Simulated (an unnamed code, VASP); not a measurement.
## Na: VASP beside the unnamed code

Contents of INCAR:

```
ALGO     = Normal         # electronic algorithm
EDIFF    = 1E-7           # SCF threshold, eV
EDIFFG   = -0.002         # ionic threshold
ENCUT    = 500            # plane-wave cutoff, eV
GGA      = PE             # functional
GGA_COMPAT= F            
IBRION   = 2              # ionic algorithm
ISIF     = 3              # what is computed and relaxed
ISMEAR   = 0              # smearing method
LASPH    = T              # aspherical terms in the spheres
LCHARG   = F              # write CHGCAR
LREAL    = F              # projectors in reciprocal space
LWAVE    = F              # write WAVECAR
NELM     = 120            # most SCF steps
NELMIN   = 4            
NSW      = 100            # ionic steps
PREC     = Accurate       # precision mode
SIGMA    = 0.1            # smearing width, eV
```

File KPOINTS:

```
k-points
0
Gamma
  14 14 14
```

POSCAR

```
Na
1.0
   -2.1410000000      2.1410000000      2.1410000000
    2.1410000000     -2.1410000000      2.1410000000
    2.1410000000      2.1410000000     -2.1410000000
Na
1
Direct
    0.0000000000      0.0000000000      0.0000000000
```

Input for the unnamed code:

```yaml
crystal:
  lattice:
    - [-2.141, 2.141, 2.141]
    - [2.141, -2.141, 2.141]
    - [2.141, 2.141, -2.141]
  atoms:
    - { symbol: Na, position: [0.0, 0.0, 0.0] }
basis:
  ecutwfc: 420
kpoints:
  mp_grid: { grid: [14, 14, 14] }
hamiltonian:
  xc: pbe
  pseudopotentials: { kind: paw }
scf:
  occupations: { method: gaussian, width: 0.1 }
output:
  forces: true
  stress: true
  eigenvalues: true
  write_density: true
  write_potential: true
  elf: true
  volumetric_format: npy
relax:
  adjacent_minimum: "off"
  f_tol: 0.002
  max_steps: 80
  cell: { stress_tol: 0.02 }
```

Alike in both runs: task relaxation of cell and atoms; functional PBE; k mesh 14 × 14 × 14; occupations gaussian, width 0.1 eV; no spin polarisation.

|  | VASP | unnamed code |
| --- | --- | --- |
| version | VASP 6.6.1 | unnamed code |
| potentials or method | VASP PAW PBE potentials, release 64 (Na_pv) | scalar-relativistic, plane waves, PAW |
| plane-wave cutoff (eV) | 500 | 420 |
| valence electrons in the cell | 7 | 9 |

|  | VASP | unnamed code | unnamed code less VASP |
| --- | --- | --- | --- |
| gap on the k mesh at the Fermi level, each at its own relaxed structure (eV) | none | none | - |
| relaxed volume (Å³/atom) | 36.91 | 36.95 | +0.040 |
| relaxed length of the cell vector where the two differ most in proportion (Å) | 3.633 | 3.634 | +0.0013 |

A gap of «none» marks a metal or a gap that the smearing closes. VASP's potentials hold 7 valence electrons a cell and the unnamed code's 9, so a difference there can come from the potentials and not from the codes.

How long it took:

- unnamed code: 17 s of wall time on 1 thread of an Arm Neoverse N1, started by `dft run input.yaml --threads 1 --pin off --max-ram 3072MiB --backend cpu --events-out ev --progress --plain --runs-dir out`.

Each run was timed once on a host shared with other jobs, which can slow it. The unnamed code's time covers its whole relaxation, of 5 steps. The unnamed code was a development build.
